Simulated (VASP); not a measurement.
# BaZrO3 (Pm-3m) in VASP: single point with PBE

Aim: the single point of BaZrO3 with PBE.

Everything below comes from runs of VASP 6.6.1. Logs are shortened: lines on timing, memory, paths and dates and some standing lists are left out, and cuts for length are marked.

### Step 1. The cell of the first run

Symmetry: Pm-3m, No. 221, cubic system. The conventional cell has a = 4.227 Å, b = 4.227 Å, c = 4.227 Å, α = 90.00°, β = 90.00°, γ = 90.00°. Ba (site symmetry m-3m) has 12 O at 2.99 Å and 8 Zr at 3.66 Å within 3.9 Å. Zr (site symmetry m-3m) has 6 O at 2.11 Å within 2.8 Å. Within 2.8 Å of O (site symmetry 4/mmm) lie 2 Zr at 2.11 Å.

### Step 2. Single point, PBE

INCAR

```
PREC = Accurate
ENCUT = 600
EDIFF = 1E-6
ISMEAR = 0
SIGMA = 0.02
LREAL = F
LASPH = T
NELM = 120
ALGO = Normal
ISIF = 2
LWAVE = F
LCHARG = T
GGA = PE
LELF = T
LVHAR = T
NBANDS = 28
GGA_COMPAT = F
```

KPOINTS

```
regular mesh
0
Gamma
  6 6 6
```

POSCAR

```
BaZrO3
1.0
    4.2272125868      0.0000000000      0.0000000000
    0.0000000000      4.2272125868      0.0000000000
    0.0000000000      0.0000000000      4.2272125868
Ba Zr O
1 1 3
Direct
    0.0000000000      0.0000000000      0.0000000000
    0.5000000000      0.5000000000      0.5000000000
    0.5000000000      0.5000000000      0.0000000000
    0.0000000000      0.5000000000      0.5000000000
    0.5000000000      0.0000000000      0.5000000000
```

Potentials or basis: VASP PAW PBE potentials, release 64 (Ba_sv, Zr_sv, O).

Run with:

```bash
> cat potpaw_PBE.64/Ba_sv/POTCAR potpaw_PBE.64/Zr_sv/POTCAR potpaw_PBE.64/O/POTCAR > POTCAR
> mpirun -np 1 vasp_std > vasp.out
```

OUTCAR:

```text
PREC = Accurate
   ENCUT = 600
   EDIFF = 1E-6
   ISMEAR = 0
   LREAL = F
   LASPH = T
   NELM = 120
   ISIF = 2
   GGA = PE

 ion  position               nearest neighbor table
   1  0.000  0.000  0.000-   3 2.99   4 2.99   5 2.99   4 2.99   5 2.99   3 2.99   4 2.99   4 2.99
                             3 2.99   5 2.99   5 2.99   3 2.99   2 3.66   2 3.66   2 3.66   2 3.66
   2  0.500  0.500  0.500-   3 2.11   4 2.11   5 2.11   3 2.11   5 2.11   4 2.11   1 3.66   1 3.66
                             1 3.66   1 3.66   1 3.66   1 3.66   1 3.66   1 3.66
   3  0.500  0.500  0.000-   2 2.11   2 2.11   1 2.99   1 2.99   1 2.99   1 2.99
   4  0.000  0.500  0.500-   2 2.11   2 2.11   1 2.99   1 2.99   1 2.99   1 2.99
   5  0.500  0.000  0.500-   2 2.11   2 2.11   1 2.99   1 2.99   1 2.99   1 2.99

  LATTYP: Found a simple cubic cell.
 ALAT       =     4.2272125868

  Lattice vectors:

 A1 = (   4.2272125868,   0.0000000000,   0.0000000000)
 A2 = (   0.0000000000,   4.2272125868,   0.0000000000)
 A3 = (   0.0000000000,   0.0000000000,   4.2272125868)

Analysis of symmetry for initial positions (statically):
=====================================================================
 Subroutine PRICEL returns:
 Original cell was already a primitive cell.

 Routine SETGRP: Setting up the symmetry group for a
 simple cubic supercell.

 Subroutine GETGRP returns: Found 48 space group operations
 (whereof 48 operations were pure point group operations)
 out of a pool of 48 trial point group operations.

The static configuration has the point symmetry O_h .

Analysis of symmetry for dynamics (positions and initial velocities):
=====================================================================
 Subroutine PRICEL returns:
 Original cell was already a primitive cell.

 Routine SETGRP: Setting up the symmetry group for a
 simple cubic supercell.

 Subroutine GETGRP returns: Found 48 space group operations
 (whereof 48 operations were pure point group operations)
 out of a pool of 48 trial point group operations.

The dynamic configuration has the point symmetry O_h .

 Subroutine INISYM returns: Found 48 space group operations
 (whereof 48 operations are pure point group operations),
 and found     1 'primitive' translations

----------------------------------------------------------------------------------------

                                     Primitive cell
[... 92 lines left out ...]
   EDIFF  = 0.1E-05   stopping-criterion for ELM
   LREAL  =      F    real-space projection
   EDIFFG = 0.1E-04   stopping-criterion for IOM
   NSW    =      0    number of steps for IOM
   IBRION =     -1    ionic relax: 0-MD 1-quasi-New 2-CG
   NFREE  =      0    steps in history (QN), initial steepest desc. (CG)
   ISIF   =      2    stress and relaxation
   ISYM   =      2    0-nonsym 1-usesym 2-fastsym
   POTIM  = 0.5000    time-step for ionic-motion
   TEBEG  =    0.0;   TEEND  =   0.0 temperature during run
   PSTRESS=    0.0 pullay stress
   NELECT =      40.0000    total number of electrons
   NUPDOWN=      -1.0000    fix difference up-down
   EMIN   =  10.00;   EMAX   =-10.00  energy-range for DOS
   EFERMI =   0.00;   METHOD = LEGACY
   ISMEAR =     0;   SIGMA  =   0.02  broadening in eV -4-tet -1-fermi 0-gaus
   EFERMI_NEDOS =   21; number of points for ismear=-14 and -15
   IALGO  =     38    algorithm
   IMIX   =      4    mixing-type and parameters
     AMIX     =   0.40;   BMIX     =  1.00
     AMIX_MAG =   1.60;   BMIX_MAG =  1.00
  volume/ion in A,a.u.               =      15.11       101.95
  Fermi-wavevector in a.u.,A,eV,Ry     =   1.324466  2.502877 23.867470  1.754210
  Thomas-Fermi vector in A             =   2.453998
   LORBIT       =      0    0 simple, 1 ext, 2 COOP (PROOUT), +10 PAW based schemes
   GGA     = PE    functional components
   LHFCALC =     F    Hartree Fock is set to
   AEXX    =    0.0000 exact exchange contribution
   IVDW    =     0    specifies the selected vdW correction
   LEPSILON=     F    determine dielectric tensor
   LRPA    =     F    only Hartree local field effects (RPA)
 non-spin polarized calculation
 Gauss-broadening in eV      SIGMA  =   0.02
  energy-cutoff  :      600.00
  volume of cell :       75.54
 maximum number of plane-waves:      2560
 NGX is ok and might be reduce to    36
   NGX = 17   NGY = 17   NGZ = 17

 number of electron      40.0000022 magnetization

 Free energy of the ion-electron system (eV)
  ---------------------------------------------------
  ext. energy  EPLUGINS =         0.00000000
  ---------------------------------------------------
  free energy    TOTEN  =       -41.73101568 eV

  energy without entropy =      -41.73101568  energy(sigma->0) =      -41.73101568

 E-fermi :   3.7982     XC(G=0): -10.6424

 val. band max:        3.6073427940   @ k =   0.5000   0.5000   0.5000
 cond. band min:       6.7405373866   @ k =   0.0000   0.0000   0.0000
 fundamental gap:      3.1331945926
 Fermi energy:         3.7981963743

 k-point     1 :       0.0000    0.0000    0.0000
  band No.  band energies     occupation
      1     -43.5717      2.00000
      2     -21.7869      2.00000
      3     -21.6991      2.00000
      4     -21.6991      2.00000
      5     -21.6991      2.00000
      6     -12.7192      2.00000
[... 609 lines left out ...]
     27      12.5844      0.00000
     28      12.5844      0.00000

------------------------ aborting loop because EDIFF is reached ----------------------------------------

  FORCE on cell =-STRESS in cart. coord.  units (eV):
  Direction    XX          YY          ZZ          XY          YZ          ZX
  --------------------------------------------------------------------------------------
  -------------------------------------------------------------------------------------
  Total        0.3711339      0.3711339      0.3711339      0.0000000      0.0000000     -0.0000000
  in kB        7.8718878      7.8718878      7.8718878      0.0000000      0.0000000     -0.0000000
  external PRESSURE =       7.8718878 kB  Pullay stress =       0.0000000 kB

 VOLUME and BASIS-vectors are now :
 -----------------------------------------------------------------------------
  energy-cutoff  :      600.00
  volume of cell :       75.54
      direct lattice vectors                 reciprocal lattice vectors
     4.227212587  0.000000000  0.000000000     0.236562505  0.000000000  0.000000000
     0.000000000  4.227212587  0.000000000     0.000000000  0.236562505  0.000000000
     0.000000000  0.000000000  4.227212587     0.000000000  0.000000000  0.236562505

 POSITION                                       TOTAL-FORCE (eV/Angst)
 -----------------------------------------------------------------------------------
      0.00000      0.00000      0.00000         0.000000      0.000000      0.000000
      2.11361      2.11361      2.11361         0.000000      0.000000      0.000000
      2.11361      2.11361      0.00000         0.000000      0.000000      0.000000
      0.00000      2.11361      2.11361         0.000000      0.000000      0.000000
      2.11361      0.00000      2.11361         0.000000      0.000000      0.000000
 -----------------------------------------------------------------------------------
    total drift:                                0.000000      0.000000      0.000000

  FREE ENERGIE OF THE ION-ELECTRON SYSTEM (eV)
  ---------------------------------------------------
  free  energy   TOTEN  =       -41.7310156835 eV

  energy  without entropy=      -41.7310156835  energy(sigma->0) =      -41.73101568
```

Run time: 31 s. Hardware: 1 thread of Intel Xeon 8481C, shared host; peak memory 0.23 GiB.

Results:

```
Free energy            : -41.7310 eV
Pressure               : 0.8 GPa
Band gap on the k mesh : 3.13 eV (least direct gap 3.38 eV)
```

Caveat: spin-orbit coupling is left out, which moves the levels of the heavy elements.
